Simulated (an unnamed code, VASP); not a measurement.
BeSe3: VASP beside the unnamed code

```
Be Se
1.0
     0.00000    4.72832    4.72832
     4.72832    0.00000    4.72832
     4.72832    4.72832    0.00000
Be Se
2 6
Direct
  0.75000 0.75000 0.75000
  0.50000 0.50000 0.50000
  0.96412 0.53588 0.53588
  0.53588 0.96412 0.96412
  0.53588 0.96412 0.53588
  0.96412 0.53588 0.96412
  0.53588 0.53588 0.96412
  0.96412 0.96412 0.53588
```

Alike in both runs: task relaxation of cell and atoms; functional PBE; k mesh 3 × 3 × 3; occupations gaussian, width 0.2 eV; no spin polarisation.

|  | VASP | unnamed code |
| --- | --- | --- |
| version | VASP 6.6.1 | unnamed code |
| potentials or method | VASP PAW PBE potentials, release 64 (Be, Se), cutoff 600 eV | scalar-relativistic, plane waves, PAW |
| valence electrons in the cell | 40 | 100 |

```csv
,VASP,unnamed code,unnamed code less VASP
"gap on the k mesh at the Fermi level, each at its own relaxed structure (eV)",none,none,-
relaxed volume (Å³/atom),21.11,21.18,+0.069
relaxed length of the cell vector where the two differ most in proportion (Å),6.204,6.211,+0.0067
```

A gap of «none» marks a metal or a gap that the smearing closes. VASP's potentials hold 40 valence electrons a cell and the unnamed code's 100, so a difference there can come from the potentials and not from the codes.

The k mesh is coarse, so the values compare programs but aren't converged. Noted on VASP's run: the volume moved by over 15 %.

Time and hardware:

- unnamed code: 11 s of wall time on 1 thread of an Intel Xeon 6975P-C (Granite Rapids), started by `dft run input.yaml --threads 1 --pin off --max-ram 2560MiB --backend cpu --events-out ev --progress --plain --runs-dir out`.

Each time is that of a single run on a shared host, so it is rough. The unnamed code's time covers its whole relaxation, of 5 steps. The unnamed code was a development build.
